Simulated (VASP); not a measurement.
A run of VASP 6.6.1:

File INCAR:

```
SYSTEM = ZnH2
PREC = Accurate
ENCUT = 400
EDIFF = 1E-6
ISMEAR = 0
SIGMA = 0.1
LREAL = .False.
LASPH = .True.
NELM = 120
ALGO = Normal
ISIF = 2
LWAVE = .False.
LCHARG = .False.
LDIPOL = .True.
IDIPOL = 3
DIPOL = 0.5 0.5 0.294
GGA = PE
NBANDS = 14
GGA_COMPAT = .False.
NELMDL = -8
```

File KPOINTS:

```
regular mesh
0
Gamma
  18 18 1
  0 0 0
```

The input POSCAR:

```
ZnH2
1.0
    3.2894755967      0.0000000000      0.0000000000
   -1.6447377983      2.8487694319      0.0000000000
    0.0000000000      0.0000000000     23.8000000000
Zn H
1 2
Direct
    0.0000000000      0.0000000000      0.2941176471
    0.3333333333      0.6666666667      0.2941176471
    0.6666666667      0.3333333333      0.2941176471
```

Potentials or basis: VASP PAW PBE potentials, release 64 (Zn, H).

Launch:

```console
$ cat potpaw_PBE.64/Zn/POTCAR potpaw_PBE.64/H/POTCAR > POTCAR
$ mpirun -np 1 vasp_std > vasp.out
```

Hardware: 1 thread of Intel Xeon 8481C, with other jobs on the host.

Task: How long does it take, and how much memory?

Result: Wall time 82 s on 1 thread of Intel Xeon 8481C, on a shared host, peak memory 0.32 GiB. Counts: scf iterations 22, k points 37.
